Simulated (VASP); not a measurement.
Input of a VASP 6.6.1 run:

Contents of INCAR:

```
  ALGO = Normal
  EDIFF = 1E-6
  ENCUT = 520
  GGA = PE
  GGA_COMPAT = False
  ISIF = 2
  ISMEAR = -1
  LASPH = True
  LCHARG = True
  LELF = True
  LREAL = Auto
  LVHAR = True
  LWAVE = False
  NBANDS = 122
  NELECT = 192.0
  NELM = 120
  PREC = Accurate
  SIGMA = 0.01
```

Contents of KPOINTS:

```
k-points
0
Gamma
  1 1 1
```

The input POSCAR:

```
Al16HO24
1.0
    2.4039417600      1.3879164200      4.3742070900
   -4.8078835200      2.7758328500      8.7484141900
    0.0000000000     -5.5516656900      8.7484141900
Al O H
16 24 1
Direct
    0.6398119542      0.3226233890      0.3229312099
    0.8481090795      0.4293196423      0.4303369866
    0.1379699629      0.0723927179      0.0725704471
    0.3610849002      0.1501244919      0.1813828884
    0.6442674866      0.3246207004      0.8246566856
    0.8558055260      0.4305120192      0.9233156738
    0.1487809520      0.0741789484      0.5717732416
    0.3517552755      0.1785842341      0.6742487958
    0.6520872531      0.8177604059      0.3273669391
    0.8528706629      0.9246822191      0.4262370267
    0.1451665613      0.6064181769      0.0619665465
    0.3638131502      0.6760618495      0.1798530371
    0.6483725789      0.8292382505      0.8189379510
    0.8447839650      0.9376484336      0.9184924210
    0.1477424172      0.5732106768      0.5754001289
    0.3491584864      0.6762995927      0.6782401234
    0.4449701866      0.0190535842      0.3796844247
    0.9415228494      0.1280744621      0.2724516219
    0.0874820154      0.3651932629      0.2163505961
    0.7364839976      0.2129277120      0.0378417907
    0.2465052417      0.2869959804      0.4633588704
    0.5572228949      0.4806128054      0.1197385895
    0.4425183529      0.0279279536      0.8752918656
    0.9420254582      0.1332682739      0.7694069299
    0.0516203946      0.3726322434      0.7276649642
    0.7553198472      0.2189526677      0.5261474644
    0.2473818275      0.2828601192      0.9662888601
    0.5514168417      0.4773971673      0.6240253685
    0.4609309966      0.5201314177      0.3763685875
    0.9510059788      0.6272512580      0.2726375371
    0.0539760409      0.8699296148      0.2273196021
    0.7500672981      0.7196688702      0.0322514395
    0.2510588775      0.7824415680      0.4649445572
    0.5552736066      0.9692602560      0.1224291686
    0.4373810497      0.5254895548      0.8845897400
    0.9424559374      0.6311740233      0.7736176669
    0.0541561715      0.8737622833      0.7250001195
    0.7512362950      0.7128486551      0.5353845258
    0.2448704455      0.7952017294      0.9611763555
    0.5549044167      0.9795690517      0.6183590828
    1.2909886593      0.3758153754      0.1113433440
```

Potentials or basis: VASP PAW PBE potentials, release 64 (Al, O, H).

Run with:

```bash
$ cat potpaw_PBE.64/Al/POTCAR potpaw_PBE.64/O/POTCAR potpaw_PBE.64/H/POTCAR > POTCAR
$ mpirun -np 1 vasp_gam > vasp.out
```

**Question.** Estimate the largest force.

**Answer.** 0.121 eV/Å.

Forces in eV/Å, atoms in the order of the input:
```
Al   0.001  0.011 -0.002
Al   0.003 -0.001 -0.001
Al  -0.016  0.023 -0.013
Al  -0.012 -0.032  0.008
Al   0.009  0.000  0.007
Al  -0.002  0.003  0.008
Al   0.008 -0.009 -0.014
Al  -0.007  0.024 -0.003
Al  -0.008  0.012 -0.017
Al  -0.005 -0.002  0.011
Al  -0.004  0.013  0.004
Al  -0.005  0.005  0.015
Al  -0.008 -0.008 -0.002
Al  -0.008 -0.015  0.015
Al   0.002  0.006 -0.007
Al  -0.004  0.020  0.006
O   -0.006  0.000  0.001
O   -0.005 -0.001  0.004
O   -0.037 -0.113 -0.022
O    0.004  0.004  0.017
O   -0.008  0.003  0.005
O    0.012  0.006  0.000
O    0.004 -0.007 -0.004
O   -0.002 -0.002 -0.001
O    0.002 -0.009 -0.003
O    0.010 -0.004  0.009
O    0.003 -0.004 -0.021
O    0.001 -0.003 -0.003
O   -0.004 -0.003  0.000
O    0.015 -0.006 -0.003
O    0.004  0.006  0.002
O   -0.009 -0.011 -0.010
O    0.004  0.001 -0.001
O    0.023  0.005  0.002
O    0.005 -0.011 -0.005
O   -0.005 -0.011 -0.004
O    0.004  0.008  0.000
O    0.003 -0.010 -0.002
O    0.010  0.008  0.006
O   -0.001  0.000  0.001
H    0.030  0.105  0.015
```

Caveat: the k points lie up to 1.22 Å⁻¹ apart, too coarse for converged energies, forces and pressures; the cell carries a net charge on a neutralising background, which shifts energy and pressure.

The PBE single point behind this (41 atoms in its input) took 3.6 min on one MPI rank of Intel Xeon (Emerald Rapids). The host was shared, so the time is rough.
